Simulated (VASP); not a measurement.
# Sc3AlP (Pm-3m) in VASP: further runs

Runs on Sc3AlP. Level: PBE. Tasks: single point, relaxation of cell and atoms.

Program: VASP 6.6.1. These are calculated values, not measurements. Logs are shortened: lines on timing, memory, paths and dates and some standing lists are left out, and cuts for length are marked.

### 1 The cell of the first run

The structure is cubic, space group Pm-3m (No. 221). The conventional cell has a = 5.008 Å, b = 5.008 Å, c = 5.008 Å, α = 90.00°, β = 90.00°, γ = 90.00°. Sc (site symmetry 4/mmm) has 2 Al at 2.50 Å within 3.3 Å. Within 3.3 Å of Al (site symmetry m-3m) lie 6 Sc at 2.50 Å. P (site symmetry m-3m) has 12 Sc at 3.54 Å and 8 Al at 4.34 Å within 4.7 Å.

The cell was generated, and may not be a known phase.

### 2 Single point, PBE

File INCAR:

```
ALGO     = Normal         # electronic algorithm
EDIFF    = 1E-7           # SCF threshold, eV
ENCUT    = 520            # plane-wave cutoff, eV
GGA      = PE             # functional
ISIF     = 2              # what is computed and relaxed
ISMEAR   = 0              # smearing method
LASPH    = True           # aspherical terms in the spheres
LCHARG   = False          # write CHGCAR
LREAL    = False          # projectors in reciprocal space
LWAVE    = False          # write WAVECAR
NBANDS   = 28             # bands
NELM     = 100            # most SCF steps
PREC     = Accurate       # precision mode
SIGMA    = 0.1            # smearing width, eV
```

File KPOINTS:

```
k-points
0
Gamma
  8 8 8
```

File POSCAR:

```
Sc3AlP
1.0
    5.0078955407      0.0000000000      0.0000000000
    0.0000000000      5.0078955407      0.0000000000
    0.0000000000      0.0000000000      5.0078955407
Sc Al P
3 1 1
Direct
    0.5000000000      0.0000000000      0.0000000000
    0.0000000000      0.5000000000      0.0000000000
    0.0000000000      0.0000000000      0.5000000000
    0.0000000000      0.0000000000      0.0000000000
    0.5000000000      0.5000000000      0.5000000000
```

Potentials or basis: VASP PAW PBE potentials, release 64 (Sc_sv, Al, P).

On the command line:

```bash
$ cat potpaw_PBE.64/Sc_sv/POTCAR potpaw_PBE.64/Al/POTCAR potpaw_PBE.64/P/POTCAR > POTCAR
$ mpirun -np 1 vasp_std > vasp.out
```

OUTCAR:

```text
EDIFF = 1E-7
   ENCUT = 520
   GGA = PE
   ISIF = 2
   ISMEAR = 0
   LASPH = True
   LREAL = False
   NELM = 100
   PREC = Accurate

 ion  position               nearest neighbor table
   1  0.500  0.000  0.000-   4 2.50   4 2.50
   2  0.000  0.500  0.000-   4 2.50   4 2.50
   3  0.000  0.000  0.500-   4 2.50   4 2.50
   4  0.000  0.000  0.000-   1 2.50   2 2.50   3 2.50   3 2.50   2 2.50   1 2.50
   5  0.500  0.500  0.500-

  LATTYP: Found a simple cubic cell.
 ALAT       =     5.0078955407

  Lattice vectors:

 A1 = (   5.0078955407,   0.0000000000,   0.0000000000)
 A2 = (   0.0000000000,   5.0078955407,   0.0000000000)
 A3 = (   0.0000000000,   0.0000000000,   5.0078955407)

Analysis of symmetry for initial positions (statically):
=====================================================================
 Subroutine PRICEL returns:
 Original cell was already a primitive cell.

 Routine SETGRP: Setting up the symmetry group for a
 simple cubic supercell.

 Subroutine GETGRP returns: Found 48 space group operations
 (whereof 48 operations were pure point group operations)
 out of a pool of 48 trial point group operations.

The static configuration has the point symmetry O_h .

Analysis of symmetry for dynamics (positions and initial velocities):
=====================================================================
 Subroutine PRICEL returns:
 Original cell was already a primitive cell.

 Routine SETGRP: Setting up the symmetry group for a
 simple cubic supercell.

 Subroutine GETGRP returns: Found 48 space group operations
 (whereof 48 operations were pure point group operations)
 out of a pool of 48 trial point group operations.

The dynamic configuration has the point symmetry O_h .

 Subroutine INISYM returns: Found 48 space group operations
 (whereof 48 operations are pure point group operations),
 and found     1 'primitive' translations

----------------------------------------------------------------------------------------

                                     Primitive cell

  volume of cell :     125.5931

  direct lattice vectors                    reciprocal lattice vectors
     5.007895541  0.000000000  0.000000000     0.199684676  0.000000000  0.000000000
     0.000000000  5.007895541  0.000000000     0.000000000  0.199684676  0.000000000
     0.000000000  0.000000000  5.007895541     0.000000000  0.000000000  0.199684676

  length of vectors
     5.007895541  5.007895541  5.007895541     0.199684676  0.199684676  0.199684676

  position of ions in fractional coordinates (direct lattice)
     0.500000000  0.000000000  0.000000000
     0.000000000  0.500000000  0.000000000
     0.000000000  0.000000000  0.500000000
     0.000000000  0.000000000  0.000000000
     0.500000000  0.500000000  0.500000000

  ion indices of the primitive-cell ions
   primitive index   ion index
                 1           1
                 2           2
                 3           3
                 4           4
                 5           5

----------------------------------------------------------------------------------------

 KPOINTS: k-points

Automatic generation of k-mesh.
 Grid dimensions read from file:
 generate k-points for:    8    8    8

 Generating k-lattice:

  Cartesian coordinates                     Fractional coordinates (reciprocal lattice)
     0.024960585  0.000000000  0.000000000     0.125000000  0.000000000  0.000000000
     0.000000000  0.024960585  0.000000000     0.000000000  0.125000000  0.000000000
     0.000000000  0.000000000  0.024960585     0.000000000  0.000000000  0.125000000

  Length of vectors
     0.024960585  0.024960585  0.024960585

  Shift w.r.t. Gamma in fractional coordinates (k-lattice)
     0.000000000  0.000000000  0.000000000

 Subroutine IBZKPT returns following result:
 ===========================================

 Found     35 irreducible k-points:

 Following reciprocal coordinates:
            Coordinates               Weight
  0.000000  0.000000  0.000000      1.000000
  0.125000  0.000000  0.000000      6.000000
  0.250000  0.000000  0.000000      6.000000
  0.375000  0.000000  0.000000      6.000000
  0.500000  0.000000  0.000000      3.000000
  0.125000  0.125000  0.000000     12.000000
[... 16 lines left out ...]
  0.375000  0.375000  0.125000     24.000000
  0.500000  0.375000  0.125000     24.000000
 [... further k-points ...]
   k-points           NKPTS =     35   k-points in BZ     NKDIM =     35   number of bands    NBANDS=     28
   number of dos      NEDOS =    301   number of ions     NIONS =      5
   total plane-waves  NPLWV =  64000
   dimension x,y,z NGX =    40 NGY =   40 NGZ =   40
   dimension x,y,z NGXF=    80 NGYF=   80 NGZF=   80
   ions per type =               3   1   1
   NGX,Y,Z   is equivalent  to a cutoff of  13.28, 13.28, 13.28 a.u.
   NGXF,Y,Z  is equivalent  to a cutoff of  26.56, 26.56, 26.56 a.u.
 SYSTEM =  unknown system
   PREC   = accura    normal or accurate (medium, high low for compatibility)
   ISTART =      0    job   : 0-new  1-cont  2-samecut
   ICHARG =      2    charge: 1-file 2-atom 10-const
   ISPIN  =      1    spin polarized calculation?
   LNONCOLLINEAR =      F non collinear calculations
   LSORBIT =      F    spin-orbit coupling
   LASPH  =      T    aspherical Exc in radial PAW
   ENCUT  =  520.0 eV  38.22 Ry    6.18 a.u.   9.31  9.31  9.31*2*pi/ulx,y,z
   NELM   =    100;   NELMIN=  2; NELMDL= -5     # of ELM steps
   EDIFF  = 0.1E-06   stopping-criterion for ELM
   LREAL  =      F    real-space projection
   EDIFFG = 0.1E-05   stopping-criterion for IOM
   NSW    =      0    number of steps for IOM
   IBRION =     -1    ionic relax: 0-MD 1-quasi-New 2-CG
   NFREE  =      0    steps in history (QN), initial steepest desc. (CG)
   ISIF   =      2    stress and relaxation
   ISYM   =      2    0-nonsym 1-usesym 2-fastsym
   POTIM  = 0.5000    time-step for ionic-motion
   TEBEG  =    0.0;   TEEND  =   0.0 temperature during run
   PSTRESS=    0.0 pullay stress
   NELECT =      41.0000    total number of electrons
   NUPDOWN=      -1.0000    fix difference up-down
   EMIN   =  10.00;   EMAX   =-10.00  energy-range for DOS
   EFERMI =   0.00;   METHOD = LEGACY
   ISMEAR =     0;   SIGMA  =   0.10  broadening in eV -4-tet -1-fermi 0-gaus
   EFERMI_NEDOS =   21; number of points for ismear=-14 and -15
   IALGO  =     38    algorithm
   IMIX   =      4    mixing-type and parameters
     AMIX     =   0.40;   BMIX     =  1.00
     AMIX_MAG =   1.60;   BMIX_MAG =  1.00
  volume/ion in A,a.u.               =      25.12       169.51
  Fermi-wavevector in a.u.,A,eV,Ry     =   1.127234  2.130164 17.288340  1.270657
  Thomas-Fermi vector in A             =   2.263920
   LORBIT       =      0    0 simple, 1 ext, 2 COOP (PROOUT), +10 PAW based schemes
   GGA     = PE    functional components
   LHFCALC =     F    Hartree Fock is set to
   AEXX    =    0.0000 exact exchange contribution
   IVDW    =     0    specifies the selected vdW correction
   LEPSILON=     F    determine dielectric tensor
   LRPA    =     F    only Hartree local field effects (RPA)
 non-spin polarized calculation
 Gauss-broadening in eV      SIGMA  =   0.10
  energy-cutoff  :      520.00
  volume of cell :      125.59
 maximum number of plane-waves:      3415
 NGX is ok and might be reduce to    40

 number of electron      41.0000009 magnetization

 Free energy of the ion-electron system (eV)
  ---------------------------------------------------
  ext. energy  EPLUGINS =         0.00000000
  ---------------------------------------------------
  free energy    TOTEN  =       -26.55078506 eV

  energy without entropy =      -26.53533228  energy(sigma->0) =      -26.54305867

 E-fermi :   3.8366     XC(G=0):  -9.2370

 val. band max:        3.8323735773   @ k =   0.1250   0.1250   0.1250
 cond. band min:       3.8514361070   @ k =   0.5000   0.2500   0.0000
 fundamental gap:      0.0190625297
 Fermi energy:         3.8366022676

 k-point     1 :       0.0000    0.0000    0.0000
  band No.  band energies     occupation
      1     -46.1737      2.00000
      2     -46.1517      2.00000
      3     -46.1517      2.00000
      4     -24.8932      2.00000
      5     -24.8932      2.00000
      6     -24.8932      2.00000
[... 20 lines left out ...]
     27       5.4888      0.00000
     28       5.5026      0.00000

 k-point     2 :       0.1250    0.0000    0.0000
  band No.  band energies     occupation
      1     -46.1729      2.00000
      2     -46.1524      2.00000
      3     -46.1517      2.00000
      4     -24.8913      2.00000
      5     -24.8913      2.00000
      6     -24.8909      2.00000
[... 20 lines left out ...]
     27       5.4641      0.00000
     28       5.4984      0.00000

 k-point     3 :       0.2500    0.0000    0.0000
  band No.  band energies     occupation
      1     -46.1709      2.00000
      2     -46.1544      2.00000
      3     -46.1517      2.00000
      4     -24.8860      2.00000
      5     -24.8860      2.00000
      6     -24.8851      2.00000
[... 20 lines left out ...]
     27       5.3239      0.00000
     28       5.5103      0.00000

 k-point     4 :       0.3750    0.0000    0.0000
  band No.  band energies     occupation
      1     -46.1680      2.00000
      2     -46.1571      2.00000
      3     -46.1517      2.00000
      4     -24.8792      2.00000
      5     -24.8792      2.00000
      6     -24.8787      2.00000
[... 578 lines left out ...]
     27       5.4569      0.00000
     28       5.5590      0.00000

 k-point    23 :       0.3750    0.3750    0.1250
  band No.  band energies     occupation
      1     -46.1631      2.00000
      2     -46.1577      2.00000
      3     -46.1557      2.00000
      4     -24.9091      2.00000
      5     -24.8858      2.00000
      6     -24.8830      2.00000
[... 20 lines left out ...]
     27       5.3902      0.00000
     28       5.6741      0.00000

 k-point    24 :       0.5000    0.3750    0.1250
  band No.  band energies     occupation
      1     -46.1614      2.00000
      2     -46.1587      2.00000
      3     -46.1563      2.00000
      4     -24.9121      2.00000
      5     -24.8845      2.00000
      6     -24.8845      2.00000
[... 20 lines left out ...]
     27       5.3288      0.00000
     28       5.7211      0.00000

 [... further k-points ...]

------------------------ aborting loop because EDIFF is reached ----------------------------------------

  FORCE on cell =-STRESS in cart. coord.  units (eV):
  Direction    XX          YY          ZZ          XY          YZ          ZX
  --------------------------------------------------------------------------------------
  -------------------------------------------------------------------------------------
  Total        0.0455295      0.0455295      0.0455295      0.0000000     -0.0000000     -0.0000000
  in kB        0.5808143      0.5808143      0.5808143      0.0000000     -0.0000000     -0.0000000
  external PRESSURE =       0.5808143 kB  Pullay stress =       0.0000000 kB

 VOLUME and BASIS-vectors are now :
 -----------------------------------------------------------------------------
  energy-cutoff  :      520.00
  volume of cell :      125.59
      direct lattice vectors                 reciprocal lattice vectors
     5.007895541  0.000000000  0.000000000     0.199684676  0.000000000  0.000000000
     0.000000000  5.007895541  0.000000000     0.000000000  0.199684676  0.000000000
     0.000000000  0.000000000  5.007895541     0.000000000  0.000000000  0.199684676

 POSITION                                       TOTAL-FORCE (eV/Angst)
 -----------------------------------------------------------------------------------
      2.50395      0.00000      0.00000         0.000000      0.000000      0.000000
      0.00000      2.50395      0.00000         0.000000      0.000000      0.000000
      0.00000      0.00000      2.50395         0.000000      0.000000      0.000000
      0.00000      0.00000      0.00000         0.000000      0.000000      0.000000
      2.50395      2.50395      2.50395         0.000000      0.000000      0.000000
 -----------------------------------------------------------------------------------
    total drift:                               -0.000000      0.000000     -0.000000

  FREE ENERGIE OF THE ION-ELECTRON SYSTEM (eV)
  ---------------------------------------------------
  free  energy   TOTEN  =       -26.5507850648 eV

  energy  without entropy=      -26.5353322798  energy(sigma->0) =      -26.54305867
```

Run time: 2.9 min. Hardware: 1 thread of Intel Xeon 6975P-C (Granite Rapids), shared host; peak memory 0.3 GiB.

Results:

```yaml
Free_energy: -26.5508 eV
Pressure: 0.1 GPa
Band_gap_on_the_k_mesh: zero (an odd number of electrons rules out a gap without spin polarisation)
```

### 3 Relaxation of cell and atoms, PBE

This run uses another cell than the first one, of 24.87 Å³/atom.

File INCAR:

```
SYSTEM = Sc3AlP
PREC = Accurate
ENCUT = 600
EDIFF = 1E-7
ISMEAR = 0
SIGMA = 0.1
LREAL = .False.
LASPH = .True.
NELM = 100
ALGO = Normal
ISIF = 3
LWAVE = .False.
LCHARG = .False.
GGA = PE
IBRION = 2
NSW = 100
EDIFFG = -0.01
```

File KPOINTS:

```
regular mesh
0
Gamma
  8 8 8
  0 0 0
```

Edit POSCAR of step 2 so:

```diff
@@ -2,5 +2,5 @@
 1.0
-    5.0078955407      0.0000000000      0.0000000000
-    0.0000000000      5.0078955407      0.0000000000
-    0.0000000000      0.0000000000      5.0078955407
+    4.9913421741      0.0000000000      0.0000000000
+    0.0000000000      4.9913421741      0.0000000000
+    0.0000000000      0.0000000000      4.9913421741
 Sc Al P
```

Potentials or basis: VASP PAW PBE potentials, release 64 (Sc_sv, Al, P).

On the command line:

```bash
$ cat potpaw_PBE.64/Sc_sv/POTCAR potpaw_PBE.64/Al/POTCAR potpaw_PBE.64/P/POTCAR > POTCAR
$ mpirun -np 1 vasp_std > vasp.out
```

It took 5.4 min on 1 thread of Intel Xeon 6975P-C (Granite Rapids), shared host; peak memory 0.33 GiB.

The run converged. Its results:

* Free energy: -26.5510 eV
* Relaxed volume: 25.19 Å³/atom
* Relaxed cell: a = 5.013 Å, b = 5.013 Å, c = 5.013 Å, α = 90.00°, β = 90.00°, γ = 90.00°
* Space group after relaxing (to 0.1 Å): Pm-3m (No. 221)
* Energy gained by relaxing: 0.5 meV/atom
* Ionic steps: 2
* Pressure after relaxing: -0.1 GPa
* Band gap on the k mesh: zero (an odd number of electrons rules out a gap without spin polarisation)

The path:
```
step  energy change (eV)  largest force (eV/Å)  pressure (GPa)  volume (Å³)
   1              0.0000                0.0000            0.57       124.35
   2             -0.0025                0.0000           -0.05       125.94
```

Final structure:
```
CELL_PARAMETERS angstrom
5.01255 0.00000 0.00000
0.00000 5.01255 0.00000
0.00000 0.00000 5.01255
ATOMIC_POSITIONS crystal
Sc 0.50000 0.00000 0.00000
Sc 0.00000 0.50000 0.00000
Sc 0.00000 0.00000 0.50000
Al 0.00000 0.00000 0.00000
P 0.50000 0.50000 0.50000
```

Levels at points of the mesh, in eV from the Fermi level:
| k point | band 17 | band 18 | band 19 | band 20 | band 21 | band 22 | band 23 | band 24 |
| --- | --- | --- | --- | --- | --- | --- | --- | --- |
| (0.00, 0.00, 0.00) | -1.82 | -0.62 | -0.62 | -0.62 | -0.51 | -0.51 | -0.17 | 1.25 |
| (0.50, 0.00, 0.00) | -1.90 | -1.90 | -0.80 | -0.80 | -0.37 | 0.34 | 0.76 | 0.99 |
| (0.50, 0.50, 0.00) | -1.86 | -1.23 | -1.17 | -1.17 | 0.32 | 0.32 | 1.08 | 1.11 |
| (0.50, 0.50, 0.50) | -2.85 | -2.44 | -2.44 | -2.44 | 0.88 | 0.98 | 1.00 | 1.02 |

### 4 Single point, PBE, collinear spin

This run uses another cell than the first one, of 24.87 Å³/atom.

File INCAR:

```
SYSTEM = Sc3AlP
  PREC = Accurate
  ENCUT = 520
  EDIFF = 1E-7
  ISMEAR = 0
  SIGMA = 0.1
  LREAL = .FALSE.
  LASPH = .TRUE.
  NELM = 150
  ALGO = Normal
  ISIF = 2
  LWAVE = .FALSE.
  LCHARG = .FALSE.
  ISPIN = 2
  MAGMOM = 1 1 1 0 0
  LORBIT = 11
  LMAXMIX = 4
  GGA = PE
  NBANDS = 32
```

File KPOINTS:

```
regular mesh
0
G
  4 4 4
  0 0 0
```

POSCAR is that of step 3.

On the command line:

```bash
$ cat potpaw_PBE.64/Sc_sv/POTCAR potpaw_PBE.64/Al/POTCAR potpaw_PBE.64/P/POTCAR > POTCAR
$ mpirun -np 1 vasp_std > vasp.out
```

It took 2.2 min on 1 thread of Intel Xeon 6975P-C (Granite Rapids), shared host; peak memory 0.31 GiB.

Results (log left out):

```yaml
Free_energy: -26.5934 eV
Pressure: 0.4 GPa
Net_moment: 0.00 μB per cell
Valence_electrons_inside_the_program's_atomic_spheres: Sc 9.40; Al 1.06; P 2.32
```

Levels at points of the mesh, in eV from the Fermi level:
Spin up:
```csv
k point,band 17,band 18,band 19,band 20,band 21,band 22,band 23,band 24
"(0.00, 0.00, 0.00)",-1.79,-0.58,-0.58,-0.58,-0.48,-0.48,-0.10,1.34
"(0.50, 0.00, 0.00)",-1.88,-1.88,-0.75,-0.75,-0.33,0.39,0.83,1.02
"(0.50, 0.50, 0.00)",-1.84,-1.18,-1.13,-1.13,0.37,0.37,1.15,1.15
"(0.50, 0.50, 0.50)",-2.81,-2.42,-2.42,-2.42,0.95,1.04,1.04,1.04
```
Spin down:
| k point | band 18 | band 19 | band 20 | band 21 | band 22 | band 23 |
| --- | --- | --- | --- | --- | --- | --- |
| (0.00, 0.00, 0.00) | -0.58 | -0.58 | -0.58 | -0.48 | -0.48 | -0.10 |
| (0.50, 0.00, 0.00) | -1.88 | -0.75 | -0.75 | -0.33 | 0.39 | 0.83 |
| (0.50, 0.50, 0.00) | -1.18 | -1.13 | -1.13 | 0.37 | 0.37 | 1.15 |
| (0.50, 0.50, 0.50) | -2.42 | -2.42 | -2.42 | 0.95 | 1.04 | 1.04 |

### 5 Overview

| task | spin | cell | k mesh | cutoff (eV) | gap on the mesh (eV) | pressure (GPa) |
| --- | --- | --- | --- | --- | --- | --- |
| single point | off | a = 5.008 Å, 5 atoms | 8 × 8 × 8 | 520 | none | 0.1 |
| relaxation of cell and atoms | off | relaxed from a = 4.991 Å, 5 atoms | 8 × 8 × 8 | 600 | none | -0.1 |
| single point | collinear | a = 4.991 Å, 5 atoms | 4 × 4 × 4 | 520 | none | 0.4 |

Alike in all rows: level PBE; potentials or basis VASP PAW PBE potentials, release 64 (Sc_sv, Al, P); smearing gaussian 0.1 eV.

Total energies depend on the potentials used, so only differences within one code and one set of settings carry meaning.

The gap in the log of VASP goes by the Fermi energy; the results here count the filled bands.